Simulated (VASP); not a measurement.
## Zr: electric field gradients with PBE

The system is Zr.

```xyz
1
Lattice="2.9684 0.0000 0.0000 0.0000 2.9684 0.0000 0.0000 0.0000 2.9684" Properties=species:S:1:pos:R:3 pbc="T T T"
Zr    0.0000    0.0000    0.0000
```

This isn't the form of Zr at room conditions, which is hcp.

- Program: VASP 6.6.1
- Task: electric field gradients
- Functional: PBE
- Potentials or basis: VASP PAW PBE potentials, release 64 (Zr_sv)
- Cutoff: 400 eV
- k mesh: 13 × 13 × 13
- Occupations: fermi-dirac, width 0.05 eV
- Spin: collinear spin
- Starting moments: [2.0] μB
- Dipole correction: no
- Further INCAR settings: ALGO = Normal; EDIFF = 1e-08; NBANDS = 16

| Property | Result |
| --- | --- |
| Pressure | -3.3 GPa |
| Band gap on the k mesh | zero (filled and empty bands overlap) |
| Net moment | 0.00 μB per cell |
| Largest electric field gradient by atom | under 0.05 V/Å² on every atom |
| Valence electrons inside the program's atomic spheres | Zr 9.92 |

Levels at points of the mesh, in eV from the Fermi level:
Spin up:
| k point | band 2 | band 3 | band 4 | band 5 | band 6 | band 7 | band 8 | band 9 | band 10 | band 11 |
| --- | --- | --- | --- | --- | --- | --- | --- | --- | --- | --- |
| (0.00, 0.00, 0.00) | -26.22 | -26.22 | -26.22 | -4.95 | -1.53 | -1.53 | 5.23 | 5.23 | 5.23 | 12.32 |
Spin down:
```csv
k point,band 4,band 5,band 6,band 7,band 8,band 9
"(0.00, 0.00, 0.00)",-26.22,-4.95,-1.53,-1.53,5.23,5.23
```

Wall time 23 s on 1 thread of Intel Xeon 8481C, with other jobs on the host, peak memory 0.15 GiB.

Caveat: the cell stands under tension.
